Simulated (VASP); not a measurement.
# ZnSnN2 (P1) in VASP: single point with PBE

Aim: the single point of ZnSnN2 with PBE.

Everything below comes from runs of VASP 6.6.1. Logs are shortened: lines on timing, memory, paths and dates and some standing lists are left out, and cuts for length are marked.

## (1) The cell of the first run

The typed cell holds 32 atoms: a = 6.413 Å, b = 6.413 Å, c = 8.628 Å, α = 90.00°, β = 90.00°, γ = 90.00°.

## (2) Single point, PBE

Input file INCAR:

```
PREC = Accurate
ENCUT = 520
EDIFF = 1E-7
ISMEAR = -1
SIGMA = 0.052
LREAL = Auto
LASPH = T
NELM = 100
ALGO = Normal
ISIF = 2
LWAVE = F
LCHARG = T
GGA = PE
LELF = T
LVHAR = T
NBANDS = 166
LUSENCCL = F
```

Input file KPOINTS:

```
Automatic mesh
0
Gamma
  2 2 2
```

Input file POSCAR:

```
ZnSnN2
1.0
    6.4131212297      0.0000000000      0.0000000000
    0.0000000000      6.4131212297      0.0000000000
    0.0000000000      0.0000000000      8.6284541642
Zn N Sn
8 16 8
Direct
    0.0034170569     -0.0040805404      0.0011531614
    0.0015881502     -0.0065751135      0.5044702002
   -0.0000735991      0.5017754826     -0.0034159074
    0.0048307211      0.4976489428      0.5010957835
    0.4956489806      0.0098516772     -0.0028365452
    0.4961378221      0.0018875364      0.4934838754
    0.5042321647      0.5072918293      0.0040448729
    0.4935506264      0.4978067443      0.5018495686
   -0.0209961726      0.0054170191      0.2446353611
    0.2397640626      0.2525215012      0.0040717606
   -0.0136643292     -0.0015214121      0.7490840047
    0.2376876946      0.2419173043      0.4951621598
    0.0013673529      0.4941116637      0.2412821533
    0.2537323000      0.7405813534     -0.0010120005
    0.0032576961      0.5000653949      0.7336704674
    0.2687154879      0.7398851246      0.4969507769
    0.5012730751     -0.0010757632      0.2601937679
    0.7592278121      0.2494159930      0.0035637902
    0.4834842332      0.0161055742      0.7476968501
    0.7491123008      0.2560154317      0.4988048749
    0.5027096611      0.5156691853      0.2474225347
    0.7529704846      0.7603526934      0.0101898901
    0.4997321718      0.4996799351      0.7508229025
    0.7473420240      0.7607316040      0.5003282069
    0.2548815064      0.2524248244      0.2499563605
    0.2475540292      0.2480383487      0.7482114267
    0.2503999133      0.7466213141      0.2509619868
    0.2538902574      0.7520880749      0.7495005336
    0.7480560289      0.2487141507      0.2516747448
    0.7432240604      0.2502260510      0.7488429419
    0.7516728325      0.7471931106      0.2509424004
    0.7514995939      0.7491498801      0.7529213085
```

Potentials or basis: VASP PAW PBE potentials, release 64 (Zn, N, Sn_d).

Started as:

```bash
$ cat potpaw_PBE.64/Zn/POTCAR potpaw_PBE.64/N/POTCAR potpaw_PBE.64/Sn_d/POTCAR > POTCAR
$ mpirun -np 1 vasp_std > vasp.out
```

OUTCAR:

```text
PREC = Accurate
   ENCUT = 520
   EDIFF = 1E-7
   ISMEAR = -1
   LREAL = Auto
   LASPH = T
   NELM = 100
   ISIF = 2
   GGA = PE

 ion  position               nearest neighbor table
   1  0.003  0.996  0.001-   9 2.11  11 2.18  22 2.21  10 2.24  18 2.26  14 2.29  32 3.11  27 3.12
                            28 3.12  31 3.13  26 3.14  25 3.15  29 3.16  30 3.19
   2  0.002  0.993  0.504-  11 2.11  12 2.20  24 2.21   9 2.25  20 2.34  16 2.36  28 3.08  26 3.09
                            32 3.10  27 3.14  31 3.14  30 3.15  29 3.18  25 3.20
   3  1.000  0.502  0.997-  13 2.11  10 2.22  14 2.24  18 2.24  15 2.27  22 2.30  32 3.08  26 3.12
                            28 3.13  31 3.14  27 3.14  30 3.14  25 3.16  29 3.18
   4  0.005  0.498  0.501-  15 2.01  12 2.22  13 2.24  20 2.26  16 2.30  24 2.36  26 3.09  27 3.11
                            25 3.12  28 3.13  31 3.14  29 3.15  30 3.15  32 3.16
   5  0.496  0.010  0.997-  19 2.15  10 2.26  17 2.27  18 2.28  22 2.30  14 2.32  26 3.08  30 3.08
                            25 3.09  28 3.11  29 3.13  32 3.15  27 3.18  31 3.21
   6  0.496  0.002  0.493-  17 2.01  19 2.20  16 2.23  24 2.23  12 2.26  20 2.30  25 3.06  29 3.08
                            27 3.09  31 3.12  28 3.14  26 3.14  30 3.15  32 3.21
   7  0.504  0.507  0.004-  21 2.10  23 2.19  14 2.20  22 2.28  18 2.33  10 2.36  31 3.07  27 3.09
                            32 3.10  25 3.12  29 3.12  28 3.14  30 3.15  26 3.22
   8  0.494  0.498  0.502-  16 2.12  23 2.15  21 2.20  20 2.26  12 2.32  24 2.34  25 3.09  26 3.09
                            28 3.10  30 3.10  27 3.11  29 3.14  31 3.16  32 3.17
   9  0.979  0.005  0.245-   1 2.11  29 2.15  31 2.21   2 2.25  25 2.38  27 2.41
[... 17 lines left out ...]
  26  0.248  0.248  0.748-  19 2.12  12 2.18  10 2.21  15 2.25  23 2.28  11 2.32   5 3.08   4 3.09
                             8 3.09   2 3.09   3 3.12   1 3.14   6 3.14  30 3.18  28 3.18   7 3.22
  27  0.250  0.747  0.251-  16 2.13  14 2.17  21 2.19  13 2.28  17 2.28   9 2.41   6 3.09   7 3.09
                             8 3.11   4 3.11   1 3.12   2 3.14   3 3.14  25 3.17   5 3.18  31 3.20
  28  0.254  0.752  0.750-  14 2.15  16 2.18  19 2.24  23 2.26  15 2.28  11 2.33   2 3.08   8 3.10
                             5 3.11   1 3.12   3 3.13   4 3.13   6 3.14   7 3.14  26 3.18  32 3.19
  29  0.748  0.249  0.252-  20 2.13  18 2.14   9 2.15  17 2.25  13 2.26  21 2.33   6 3.08   7 3.12
                             5 3.13   8 3.14   4 3.15   1 3.16  25 3.16   2 3.18   3 3.18  31 3.20
  30  0.743  0.250  0.749-  20 2.16  18 2.20  23 2.24  19 2.24  11 2.24  15 2.32   5 3.08   8 3.10
                             3 3.14   6 3.15   4 3.15   2 3.15   7 3.15  26 3.18   1 3.19  32 3.20
  31  0.752  0.747  0.251-  22 2.08  24 2.15  21 2.18   9 2.21  17 2.28  13 2.28   7 3.07   6 3.12
                             1 3.13   3 3.14   2 3.14   4 3.14   8 3.16  29 3.20  27 3.20   5 3.21
  32  0.751  0.749  0.753-  24 2.18  11 2.20  22 2.22  23 2.27  15 2.28  19 2.43   3 3.08   7 3.10
                             2 3.10   1 3.11   5 3.15   4 3.16   8 3.17  28 3.19  30 3.20   6 3.21

  LATTYP: Found a simple tetragonal cell.
 ALAT       =     6.4131212297
 C/A-ratio  =     1.3454375576

  Lattice vectors:

[... 185 lines left out ...]
   NUPDOWN=      -1.0000    fix difference up-down
   EMIN   =  10.00;   EMAX   =-10.00  energy-range for DOS
   EFERMI =   0.00;   METHOD = LEGACY
   ISMEAR =    -1;   SIGMA  =   0.05  broadening in eV -4-tet -1-fermi 0-gaus
   EFERMI_NEDOS =   21; number of points for ismear=-14 and -15
   IALGO  =     38    algorithm
   IMIX   =      4    mixing-type and parameters
     AMIX     =   0.40;   BMIX     =  1.00
     AMIX_MAG =   1.60;   BMIX_MAG =  1.00
  volume/ion in A,a.u.               =      11.09        74.84
  Fermi-wavevector in a.u.,A,eV,Ry     =   1.527033  2.885674 31.726461  2.331829
  Thomas-Fermi vector in A             =   2.634985
   LORBIT       =      0    0 simple, 1 ext, 2 COOP (PROOUT), +10 PAW based schemes
   GGA     = PE    functional components
[... 5 lines left out ...]
 non-spin polarized calculation
  energy-cutoff  :      520.00
  volume of cell :      354.87
 maximum number of plane-waves:      9600
 NGX is ok and might be reduce to    48
   NGX = 23   NGY = 23   NGZ = 33

 number of electron     287.9999981 magnetization

 Free energy of the ion-electron system (eV)
  ---------------------------------------------------
  ext. energy  EPLUGINS =         0.00000000
  ---------------------------------------------------
  free energy    TOTEN  =      -158.91656674 eV

  energy without entropy =     -158.86308073  energy(sigma->0) =     -158.88982374

 E-fermi :   8.4817     XC(G=0): -12.4080

 val. band max:        8.4774235509   @ k =   0.0000   0.0000   0.0000
 cond. band min:       8.4860874414   @ k =   0.0000   0.0000   0.0000
 fundamental gap:      0.0086638905
 Fermi energy:         8.4816769276

 k-point     1 :       0.0000    0.0000    0.0000
  band No.  band energies     occupation
      1     -14.1243      2.00000
      2     -13.9632      2.00000
      3     -13.9296      2.00000
      4     -13.9218      2.00000
      5     -13.8581      2.00000
      6     -13.8510      2.00000
[... 1261 lines left out ...]
    155      13.3553      0.00000
    156      13.4203      0.00000
 [bands above 156 left out]

------------------------ aborting loop because EDIFF is reached ----------------------------------------

  FORCE on cell =-STRESS in cart. coord.  units (eV):
  Direction    XX          YY          ZZ          XY          YZ          ZX
  --------------------------------------------------------------------------------------
  -------------------------------------------------------------------------------------
  Total       17.4574494     17.5380539     18.6834541     -0.8118057      0.1161595     -0.0921085
  in kB       78.8169236     79.1808368     84.3520917     -3.6651420      0.5244371     -0.4158515
  external PRESSURE =      80.7832840 kB  Pullay stress =       0.0000000 kB

 VOLUME and BASIS-vectors are now :
 -----------------------------------------------------------------------------
  energy-cutoff  :      520.00
  volume of cell :      354.87
      direct lattice vectors                 reciprocal lattice vectors
     6.413121230  0.000000000  0.000000000     0.155930313  0.000000000  0.000000000
     0.000000000  6.413121230  0.000000000     0.000000000  0.155930313  0.000000000
     0.000000000  0.000000000  8.628454164     0.000000000  0.000000000  0.115895615

 POSITION                                       TOTAL-FORCE (eV/Angst)
 -----------------------------------------------------------------------------------
      0.02191      6.38695      0.00995        -0.165613      0.262297      0.075637
      0.01018      6.37095      4.35280        -0.311334      0.151210     -0.620641
      6.41265      3.21795      8.59898         0.023533     -0.204907      0.114342
      0.03098      3.19148      4.32368        -0.308031     -0.059163     -0.737324
      3.17866      0.06318      8.60398         0.196626     -0.126461      0.413941
      3.18179      0.01210      4.25800         0.271831     -0.136118      0.755953
[... 24 lines left out ...]
      4.82057      4.79184      2.16524         0.193628      0.337634      0.682127
      4.81946      4.80439      6.49655        -0.087852     -0.130100     -0.148974
 -----------------------------------------------------------------------------------
    total drift:                                0.005716      0.005893     -0.005117

  FREE ENERGIE OF THE ION-ELECTRON SYSTEM (eV)
  ---------------------------------------------------
  free  energy   TOTEN  =      -158.9165667382 eV

  energy  without entropy=     -158.8630807336  energy(sigma->0) =     -158.88982374
```

Run time: 2 min. Hardware: 1 × NVIDIA H100 80GB with 1 thread of AMD EPYC 7R13 (Zen 3), shared host; peak memory 1.6 GiB.

What came out:

| Property | Result |
| --- | --- |
| Free energy | -158.9166 eV |
| Pressure | 8.1 GPa |
| Largest force | 1.806 eV/Å |
| Band gap on the k mesh | 0.02 eV |

Forces in eV/Å, atoms in the order of the input:
```
Zn  -0.166  0.262  0.076
Zn  -0.311  0.151 -0.621
Zn   0.024 -0.205  0.114
Zn  -0.308 -0.059 -0.737
Zn   0.197 -0.126  0.414
Zn   0.272 -0.136  0.756
Zn  -0.040 -0.167 -0.339
Zn   0.481  0.003 -0.156
N    1.393 -0.630  0.582
N    0.461 -0.393 -0.545
N    0.555  0.078  0.162
N    0.139 -0.063  0.321
N    0.003  0.591  0.753
N   -0.041  0.321 -0.119
N   -0.125  0.077  1.234
N   -0.573  0.087  0.460
N   -0.578  0.388 -1.122
N   -0.647  0.364 -0.833
N    0.634 -0.880  0.117
N   -0.418  0.325  0.208
N   -0.211 -1.053  0.178
N   -0.155 -0.176 -1.791
N   -0.036  0.236  0.187
N    0.474 -0.002  0.332
Sn  -0.629 -0.310 -0.171
Sn  -0.534  0.616  0.322
Sn  -0.346  0.536 -0.339
Sn  -0.258 -0.204 -0.061
Sn   0.294  0.080 -0.036
Sn   0.346  0.083  0.119
Sn   0.194  0.338  0.682
Sn  -0.088 -0.130 -0.149
```

Levels at points of the mesh, in eV from the valence-band top:
| k point | band 142 | band 143 | band 144 | band 145 | band 146 | band 147 |
| --- | --- | --- | --- | --- | --- | --- |
| (0.00, 0.00, 0.00) | -0.33 | -0.01 | 0.00 | 0.02 | 0.02 | 1.65 |
| (0.50, 0.00, 0.00) | -0.67 | -0.61 | -0.56 | 0.71 | 0.83 | 0.85 |
| (0.00, 0.50, 0.00) | -0.71 | -0.63 | -0.60 | 0.70 | 0.79 | 0.90 |
| (0.50, 0.50, 0.00) | -0.16 | -0.14 | -0.08 | 1.74 | 1.86 | 1.89 |
| (0.00, 0.00, 0.50) | -0.20 | -0.17 | -0.14 | 0.17 | 0.34 | 0.50 |
| (0.50, 0.00, 0.50) | -0.78 | -0.64 | -0.58 | 1.19 | 1.31 | 1.43 |
| (0.00, 0.50, 0.50) | -0.71 | -0.68 | -0.66 | 1.21 | 1.36 | 1.43 |
| (0.50, 0.50, 0.50) | -1.06 | -1.04 | -0.99 | 2.31 | 2.47 | 2.55 |

Caveat: the k points lie up to 0.49 Å⁻¹ apart; the smearing spreads over this small gap; the atoms stand as in a frame of molecular dynamics; semilocal functionals underestimate gaps, and a narrow one can read as zero; spin-orbit coupling is left out, which moves the levels of the heavy elements; forces of over 1 eV/Å act on the atoms, so gaps and moduli don't describe the material at rest. A k mesh can miss the band edges.
